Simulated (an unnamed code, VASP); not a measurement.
**Two plane-wave programs on CaSe**

Contents of INCAR:

```
  ALGO = Normal
  EDIFF = 1E-6
  ENCUT = 520
  GGA = PE
  ISIF = 2
  ISMEAR = 0
  LASPH = T
  LCHARG = F
  LREAL = F
  LWAVE = F
  NBANDS = 15
  NELM = 100
  PREC = Accurate
  SIGMA = 0.05
```

The input KPOINTS:

```
k-points
0
Gamma
  10 10 10
```

The input POSCAR:

```
CaSe
1.0
    0.0000000000      2.9658188856      2.9658188856
    2.9658188856      0.0000000000      2.9658188856
    2.9658188856      2.9658188856      0.0000000000
Ca Se
1 1
Direct
    0.5000000000      0.5000000000      0.5000000000
    0.0000000000      0.0000000000      0.0000000000
```

Input for the unnamed code:

```yaml
crystal:
  lattice:
    - [0.0, 2.9658188856, 2.9658188856]
    - [2.9658188856, 0.0, 2.9658188856]
    - [2.9658188856, 2.9658188856, 0.0]
  atoms:
    - { symbol: Ca, position: [0.5, 0.5, 0.5] }
    - { symbol: Se, position: [0.0, 0.0, 0.0] }
basis:
  ecutwfc: 420
  ecutrho_ratio: 4
kpoints:
  mp_grid: { grid: [10, 10, 10] }
hamiltonian:
  xc: pbe
scf:
  occupations: { method: gaussian, width: 0.05 }
output:
  forces: true
  stress: true
  eigenvalues: true
```

Alike in both runs: task single point; functional PBE; k mesh 10 × 10 × 10; occupations gaussian, width 0.05 eV; no spin polarisation.

|  | VASP | unnamed code |
| --- | --- | --- |
| version | VASP 6.6.1 | unnamed code |
| potentials or method | VASP PAW PBE potentials, release 64 (Ca_sv, Se) | scalar-relativistic, plane waves, PAW |
| plane-wave cutoff (eV) | 520 | 420 |
| valence electrons in the cell | 16 | 26 |

|  | VASP | unnamed code | unnamed code less VASP |
| --- | --- | --- | --- |
| gap on the k mesh at the Fermi level (eV) | 2.04 | 2.05 | +0.010 |
| least direct gap on the mesh (eV) | 2.97 | 2.98 | +0.008 |
| pressure (GPa) | 0.8 | 0.7 | -0.17 |

VASP's potentials hold 16 valence electrons a cell and the unnamed code's 26, so a difference there can come from the potentials and not from the codes.

How long it took:

|  | unnamed code | VASP |
| --- | --- | --- |
| wall time | 1.1 s | not given |
| run on | 8 threads | 1 core |
| processor | Intel Xeon 6975P-C (Granite Rapids) | Intel Xeon Platinum 8259CL (Skylake/Cascade Lake) |
| launch command | `dft run input.yaml --threads 8 --pin off --max-ram 15360MiB --backend cpu --events-out ev --progress --plain --runs-dir out` | `mpirun -np 1 vasp_std > vasp.out` |

Each run was timed once on a host shared with other jobs, which can slow it. A run may also have computed things that aren't shown. The unnamed code was a development build.
